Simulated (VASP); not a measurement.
The system is LaZr.

```
CELL_PARAMETERS angstrom
3.63324 0.00000 0.00000
0.00000 3.63324 0.00000
0.00000 0.00000 3.73977
ATOMIC_POSITIONS crystal
La 0.50000 0.50000 0.50000
Zr 0.00000 0.00000 0.00000
```

| Property | Result |
| --- | --- |
| Program | VASP 6.6.1 |
| Task | relaxation of cell and atoms |
| Functional | PBE |
| Potentials or basis | VASP PAW PBE potentials, release 64 (La, Zr_sv) |
| Cutoff | 500 eV |
| k mesh | 5 × 5 × 5 |
| Occupations | methfessel-paxton, width 0.0111 eV |
| Spin | no spin polarisation |

At the start: pressure 9.7 GPa; volume 24.68 Å³/atom.

Task: Where does the relaxation end?

Result: Over 6 steps the energy falls by 119.0 meV/atom and the volume is 28.59 Å³/atom (+15.8 %); space group P4/mmm (No. 123, to 0.1 Å) before and after.

Step by step:
```
step  energy change (eV)  largest force (eV/Å)  pressure (GPa)  volume (Å³)
   1              0.0000                0.0000            9.67        49.37
   2             -0.2008                0.0000           -2.89        60.78
   3             -0.2313                0.0000           -0.15        57.42
   4             -0.2364                0.0000           -0.07        57.30
   5             -0.2379                0.0000            0.01        57.22
   6             -0.2380                0.0000            0.04        57.18
```

Final structure:
```xyz
2
Lattice="3.7529 0.0000 0.0000 0.0000 3.7529 0.0000 0.0000 0.0000 4.0596" Properties=species:S:1:pos:R:3 pbc="T T T"
La    1.8764    1.8764    2.0298
Zr    0.0000    0.0000    0.0000
```

Caveat: the volume moved by over 15 % at a fixed basis, so the end points are rough.

Timing: the PBE cell relaxation behind this (2 atoms in its input) took 58 s of wall time on one MPI rank of Intel Xeon 8481C. Command: `mpirun -np 1 vasp_std > vasp.out`. The host was shared, so the time is rough.
